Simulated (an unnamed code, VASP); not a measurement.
# One calculation of K2Ge, two programs

```xyz
3
Lattice="5.8431 0.0000 0.0000 -2.9216 5.0603 0.0000 0.0000 0.0000 3.3516" Properties=species:S:1:pos:R:3 pbc="T T T"
K     2.9216    1.6868    1.6737
K     0.0000    3.3735    1.6779
Ge    0.0000    0.0000    0.0000
```

Change from the starting cell: species swapped into the EuGe2 type (P-3m1, No. 164).

Alike in both runs: functional PBE; k mesh 12 × 12 × 14; occupations gaussian, width 0.1 eV; no spin polarisation.

The unnamed code relaxed the structure, and its values are those at the end. VASP's run is a single point on that final structure, the one shown.

|  | VASP | unnamed code |
| --- | --- | --- |
| version | VASP 6.6.1 | unnamed code |
| potentials or method | VASP PAW PBE potentials, release 64 (K_sv, Ge_d) | scalar-relativistic, plane waves, PAW |
| plane-wave cutoff (eV) | 520 | 420 |
| valence electrons in the cell | 32 | 32 |

```tsv
	VASP	unnamed code	unnamed code less VASP
gap on the k mesh at the Fermi level (eV)	none	none	-
pressure (GPa)	0.0	0.0	0.00
```

A gap of «none» marks a metal or a gap that the smearing closes.

Time and hardware:

- unnamed code: 225 s of wall time on 1 thread of an Arm Neoverse V1, started by `dft run input.yaml --threads 1 --pin off --max-ram 2560MiB --backend cpu --events-out ev --progress --plain --runs-dir out`.

Each time is that of a single run on a shared host, so it is rough. The unnamed code's time covers its whole relaxation, of 9 steps. The unnamed code was a development build. These times show the scale of the cost.
